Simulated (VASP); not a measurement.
# GaAs (F-43m) in VASP: relaxation of cell and atoms with LDA

Aim: the relaxation of cell and atoms of GaAs with LDA.

Everything below comes from runs of VASP 6.6.1. Logs are shortened: lines on timing, memory, paths and dates and some standing lists are left out, and cuts for length are marked.

### Step 1. The cell of the first run

Symmetry: F-43m, No. 216, cubic system. Conventional cell: a = 5.603 Å, b = 5.603 Å, c = 5.603 Å, α = 90.00°, β = 90.00°, γ = 90.00°. Within 3.2 Å of Ga (site symmetry -43m) lie 4 As at 2.43 Å. As (site symmetry -43m) has 4 Ga at 2.43 Å within 3.2 Å.

### Step 2. Relaxation of cell and atoms, LDA

INCAR

```
ALGO     = Normal         # electronic algorithm
EDIFF    = 1E-7           # SCF threshold, eV
EDIFFG   = -0.002         # ionic threshold
ENCUT    = 500            # plane-wave cutoff, eV
GGA_COMPAT= F            
IBRION   = 2              # ionic algorithm
ISIF     = 3              # what is computed and relaxed
ISMEAR   = 0              # smearing method
LASPH    = T              # aspherical terms in the spheres
LCHARG   = F              # write CHGCAR
LREAL    = F              # projectors in reciprocal space
LWAVE    = F              # write WAVECAR
NELM     = 120            # most SCF steps
NELMIN   = 4            
NSW      = 100            # ionic steps
PREC     = Accurate       # precision mode
SIGMA    = 0.02           # smearing width, eV
```

KPOINTS

```
k-points
0
Gamma
  8 8 8
```

POSCAR

```
GaAs
1.0
    0.0000000000      2.8015691422      2.8015691422
    2.8015691422      0.0000000000      2.8015691422
    2.8015691422      2.8015691422      0.0000000000
Ga As
1 1
Direct
    0.0000000000      0.0000000000      0.0000000000
    0.7500000000      0.7500000000      0.7500000000
```

Potentials or basis: VASP PAW LDA potentials, release 64 (Ga_d, As).

Command:

```sh
cat potpaw_LDA.64/Ga_d/POTCAR potpaw_LDA.64/As/POTCAR > POTCAR
mpirun -np 1 vasp_std > vasp.out
```

OUTCAR:

```text
EDIFF = 1E-7
   EDIFFG = -0.002
   ENCUT = 500
   IBRION = 2
   ISIF = 3
   ISMEAR = 0
   LASPH = T
   LREAL = F
   NELM = 120
   NELMIN = 4
   NSW = 100
   PREC = Accurate

 ion  position               nearest neighbor table
   1  0.000  0.000  0.000-   2 2.43   2 2.43   2 2.43   2 2.43
   2  0.750  0.750  0.750-   1 2.43   1 2.43   1 2.43   1 2.43

  LATTYP: Found a face centered cubic cell.
 ALAT       =     5.6031382844

  Lattice vectors:

 A1 = (   0.0000000000,   2.8015691422,   2.8015691422)
 A2 = (   2.8015691422,   0.0000000000,   2.8015691422)
 A3 = (   2.8015691422,   2.8015691422,   0.0000000000)

Analysis of symmetry for initial positions (statically):
=====================================================================
 Subroutine PRICEL returns:
 Original cell was already a primitive cell.

 Routine SETGRP: Setting up the symmetry group for a
 face centered cubic supercell.

 Subroutine GETGRP returns: Found 24 space group operations
 (whereof 24 operations were pure point group operations)
 out of a pool of 48 trial point group operations.

The static configuration has the point symmetry T_d .

Analysis of symmetry for dynamics (positions and initial velocities):
=====================================================================
 Subroutine PRICEL returns:
 Original cell was already a primitive cell.

 Routine SETGRP: Setting up the symmetry group for a
 face centered cubic supercell.

 Subroutine GETGRP returns: Found 24 space group operations
 (whereof 24 operations were pure point group operations)
 out of a pool of 48 trial point group operations.

The dynamic configuration has the point symmetry T_d .

 Subroutine INISYM returns: Found 24 space group operations
 (whereof 24 operations are pure point group operations),
 and found     1 'primitive' translations

----------------------------------------------------------------------------------------

                                     Primitive cell

  volume of cell :      43.9779

  direct lattice vectors                    reciprocal lattice vectors
     0.000000000  2.801569142  2.801569142    -0.178471412  0.178471412  0.178471412
     2.801569142  0.000000000  2.801569142     0.178471412 -0.178471412  0.178471412
     2.801569142  2.801569142  0.000000000     0.178471412  0.178471412 -0.178471412

  length of vectors
     3.962017077  3.962017077  3.962017077     0.309121553  0.309121553  0.309121553

  position of ions in fractional coordinates (direct lattice)
     0.000000000  0.000000000  0.000000000
     0.750000000  0.750000000  0.750000000

  ion indices of the primitive-cell ions
   primitive index   ion index
                 1           1
                 2           2

----------------------------------------------------------------------------------------

 KPOINTS: k-points

Automatic generation of k-mesh.
 Grid dimensions read from file:
 generate k-points for:    8    8    8

 Generating k-lattice:

  Cartesian coordinates                     Fractional coordinates (reciprocal lattice)
    -0.022308926  0.022308926  0.022308926     0.125000000  0.000000000  0.000000000
     0.022308926 -0.022308926  0.022308926     0.000000000  0.125000000  0.000000000
     0.022308926  0.022308926 -0.022308926     0.000000000  0.000000000  0.125000000

  Length of vectors
     0.038640194  0.038640194  0.038640194

  Shift w.r.t. Gamma in fractional coordinates (k-lattice)
     0.000000000  0.000000000  0.000000000

 Subroutine IBZKPT returns following result:
 ===========================================

 Found     29 irreducible k-points:

 Following reciprocal coordinates:
            Coordinates               Weight
  0.000000  0.000000  0.000000      1.000000
  0.125000  0.000000  0.000000      8.000000
  0.250000  0.000000  0.000000      8.000000
  0.375000  0.000000  0.000000      8.000000
  0.500000  0.000000  0.000000      4.000000
  0.125000  0.125000  0.000000      6.000000
[... 16 lines left out ...]
  0.500000  0.250000  0.125000     48.000000
 -0.375000  0.250000  0.125000     24.000000
 [... further k-points ...]
   k-points           NKPTS =     29   k-points in BZ     NKDIM =     29   number of bands    NBANDS=     13
   number of dos      NEDOS =    301   number of ions     NIONS =      2
   total plane-waves  NPLWV =  27000
   dimension x,y,z NGX =    30 NGY =   30 NGZ =   30
   dimension x,y,z NGXF=    60 NGYF=   60 NGZF=   60
   ions per type =               1   1
   NGX,Y,Z   is equivalent  to a cutoff of  12.59, 12.59, 12.59 a.u.
   NGXF,Y,Z  is equivalent  to a cutoff of  25.18, 25.18, 25.18 a.u.
 SYSTEM =  unknown system
   PREC   = accura    normal or accurate (medium, high low for compatibility)
   ISTART =      0    job   : 0-new  1-cont  2-samecut
   ICHARG =      2    charge: 1-file 2-atom 10-const
   ISPIN  =      1    spin polarized calculation?
   LNONCOLLINEAR =      F non collinear calculations
   LSORBIT =      F    spin-orbit coupling
   LASPH  =      T    aspherical Exc in radial PAW
   ENCUT  =  500.0 eV  36.75 Ry    6.06 a.u.   7.22  7.22  7.22*2*pi/ulx,y,z
   NELM   =    120;   NELMIN=  4; NELMDL= -5     # of ELM steps
   EDIFF  = 0.1E-06   stopping-criterion for ELM
   LREAL  =      F    real-space projection
   EDIFFG = -.2E-02   stopping-criterion for IOM
   NSW    =    100    number of steps for IOM
   IBRION =      2    ionic relax: 0-MD 1-quasi-New 2-CG
   NFREE  =      1    steps in history (QN), initial steepest desc. (CG)
   ISIF   =      3    stress and relaxation
   ISYM   =      2    0-nonsym 1-usesym 2-fastsym
   POTIM  = 0.5000    time-step for ionic-motion
   TEBEG  =    0.0;   TEEND  =   0.0 temperature during run
   PSTRESS=    0.0 pullay stress
   NELECT =      18.0000    total number of electrons
   NUPDOWN=      -1.0000    fix difference up-down
   EMIN   =  10.00;   EMAX   =-10.00  energy-range for DOS
   EFERMI =   0.00;   METHOD = LEGACY
   ISMEAR =     0;   SIGMA  =   0.02  broadening in eV -4-tet -1-fermi 0-gaus
   EFERMI_NEDOS =   21; number of points for ismear=-14 and -15
   IALGO  =     38    algorithm
   IMIX   =      4    mixing-type and parameters
     AMIX     =   0.40;   BMIX     =  1.00
     AMIX_MAG =   1.60;   BMIX_MAG =  1.00
  volume/ion in A,a.u.               =      21.99       148.39
  Fermi-wavevector in a.u.,A,eV,Ry     =   1.215498  2.296959 20.101736  1.477436
  Thomas-Fermi vector in A             =   2.350883
   LORBIT       =      0    0 simple, 1 ext, 2 COOP (PROOUT), +10 PAW based schemes
   GGA     = CA    functional components
   LHFCALC =     F    Hartree Fock is set to
   AEXX    =    0.0000 exact exchange contribution
   IVDW    =     0    specifies the selected vdW correction
   LEPSILON=     F    determine dielectric tensor
   LRPA    =     F    only Hartree local field effects (RPA)
 conjugate gradient relaxation of ions
 non-spin polarized calculation
 Gauss-broadening in eV      SIGMA  =   0.02
  energy-cutoff  :      500.00
  volume of cell :       43.98
 maximum number of plane-waves:      1139
 NGX is ok and might be reduce to    30

--------------------------------------- Ionic step        1  -------------------------------------------

 number of electron      18.0000013 magnetization

 Free energy of the ion-electron system (eV)
  ---------------------------------------------------
  ext. energy  EPLUGINS =         0.00000000
  ---------------------------------------------------
  free energy    TOTEN  =        -9.63679490 eV

  energy without entropy =       -9.63679490  energy(sigma->0) =       -9.63679490

 E-fermi :   4.1636     XC(G=0): -10.0312

 val. band max:        4.0634246478   @ k =   0.0000   0.0000   0.0000
 cond. band min:       4.5987103688   @ k =   0.0000   0.0000   0.0000
 fundamental gap:      0.5352857210
 Fermi energy:         4.1636083492

 k-point     1 :       0.0000    0.0000    0.0000
  band No.  band energies     occupation
      1     -10.9185      2.00000
      2     -10.9185      2.00000
      3     -10.9185      2.00000
      4     -10.8337      2.00000
      5     -10.8337      2.00000
      6      -8.8976      2.00000
      7       4.0634      2.00000
      8       4.0634      2.00000
      9       4.0634      2.00000
     10       4.5987      0.00000
     11       7.7422      0.00000
     12       7.7422      0.00000
     13       7.7422      0.00000

 k-point     2 :       0.1250    0.0000    0.0000
  band No.  band energies     occupation
      1     -10.9331      2.00000
      2     -10.9147      2.00000
      3     -10.9147      2.00000
      4     -10.8339      2.00000
      5     -10.8339      2.00000
      6      -8.7081      2.00000
      7       2.0544      2.00000
      8       3.8147      2.00000
      9       3.8147      2.00000
     10       5.6574      0.00000
     11       8.1031      0.00000
[... 484 lines left out ...]
 POSITION                                       TOTAL-FORCE (eV/Angst)
 -----------------------------------------------------------------------------------
      2.80542      5.61084      2.80542        -0.000000     -0.000000     -0.000000
      4.20813      4.20813      4.20813         0.000000      0.000000      0.000000
 -----------------------------------------------------------------------------------
    total drift:                                0.000001      0.000001      0.000000

  FREE ENERGIE OF THE ION-ELECTRON SYSTEM (eV)
  ---------------------------------------------------
  free  energy   TOTEN  =        -9.6369519853 eV

  energy  without entropy=       -9.6369519853  energy(sigma->0) =       -9.63695199

--------------------------------------- Ionic step        5  -------------------------------------------

 number of electron      18.0000011 magnetization

 Free energy of the ion-electron system (eV)
  ---------------------------------------------------
  ext. energy  EPLUGINS =         0.00000000
  ---------------------------------------------------
  free energy    TOTEN  =        -9.63695244 eV

  energy without entropy =       -9.63695244  energy(sigma->0) =       -9.63695244

 E-fermi :   4.1207     XC(G=0): -10.0135

 val. band max:        4.0243087252   @ k =   0.0000   0.0000   0.0000
 cond. band min:       4.5292181169   @ k =   0.0000   0.0000   0.0000
 fundamental gap:      0.5049093917
 Fermi energy:         4.1207222404

 k-point     1 :       0.0000    0.0000    0.0000
  band No.  band energies     occupation
      1     -10.9496      2.00000
      2     -10.9496      2.00000
      3     -10.9496      2.00000
      4     -10.8658      2.00000
      5     -10.8658      2.00000
      6      -8.9073      2.00000
      7       4.0243      2.00000
      8       4.0243      2.00000
      9       4.0243      2.00000
     10       4.5292      0.00000
     11       7.7023      0.00000
     12       7.7023      0.00000
     13       7.7023      0.00000

 k-point     2 :       0.1250    0.0000    0.0000
  band No.  band energies     occupation
      1     -10.9640      2.00000
      2     -10.9458      2.00000
      3     -10.9458      2.00000
      4     -10.8660      2.00000
      5     -10.8660      2.00000
      6      -8.7189      2.00000
      7       2.0134      2.00000
      8       3.7771      2.00000
      9       3.7771      2.00000
     10       5.5990      0.00000
     11       8.0613      0.00000
[... 376 lines left out ...]
 POSITION                                       TOTAL-FORCE (eV/Angst)
 -----------------------------------------------------------------------------------
      0.00000      0.00000      0.00000         0.000000     -0.000000     -0.000000
      4.20793      4.20793      4.20793        -0.000000      0.000000      0.000000
 -----------------------------------------------------------------------------------
    total drift:                                0.000001      0.000001      0.000000

  FREE ENERGIE OF THE ION-ELECTRON SYSTEM (eV)
  ---------------------------------------------------
  free  energy   TOTEN  =        -9.6369524387 eV

  energy  without entropy=       -9.6369524387  energy(sigma->0) =       -9.63695244

 reached required accuracy - stopping structural energy minimisation
```

It took 38 s on 1 thread of Intel Xeon 8481C, shared host; peak memory 0.16 GiB.

Results:

- Free energy: -9.6370 eV
- Relaxed volume: 22.08 Å³/atom
- Relaxed cell: a = 3.967 Å, b = 3.967 Å, c = 3.967 Å, α = 60.00°, β = 60.00°, γ = 60.00°
- Space group after relaxing (to 0.1 Å): F-43m (No. 216)
- Energy gained by relaxing: 0.1 meV/atom
- Ionic steps: 5
- Pressure after relaxing: 0.0 GPa
- Band gap on the k mesh: 0.50 eV

Step by step:
```tsv
step	energy change (eV)	largest force (eV/Å)	pressure (GPa)	volume (Å³)
1	0.0000	0.0000	0.30	43.98
2	-0.0001	0.0000	-0.15	44.24
3	-0.0002	0.0000	0.02	44.15
4	-0.0002	0.0000	-0.03	44.16
5	-0.0002	0.0000	0.01	44.15
```

Final structure:
```
Ga As
1.0
     0.00000    2.80529    2.80529
     2.80529    0.00000    2.80529
     2.80529    2.80529    0.00000
Ga As
1 1
Direct
  0.00000 0.00000 0.00000
  0.75000 0.75000 0.75000
```

Levels at points of the mesh, in eV from the valence-band top:
```csv
k point,band 7,band 8,band 9,band 10,band 11,band 12
"(0.00, 0.00, 0.00)",0.00,0.00,0.00,0.50,3.68,3.68
"(0.50, 0.00, 0.00)",-6.82,-1.18,-1.18,0.93,4.59,4.59
"(0.50, 0.50, 0.00)",-6.98,-2.77,-2.77,1.30,1.54,10.22
```

Caveat: semilocal functionals underestimate gaps, and a narrow one can read as zero. A k mesh can miss the band edges.
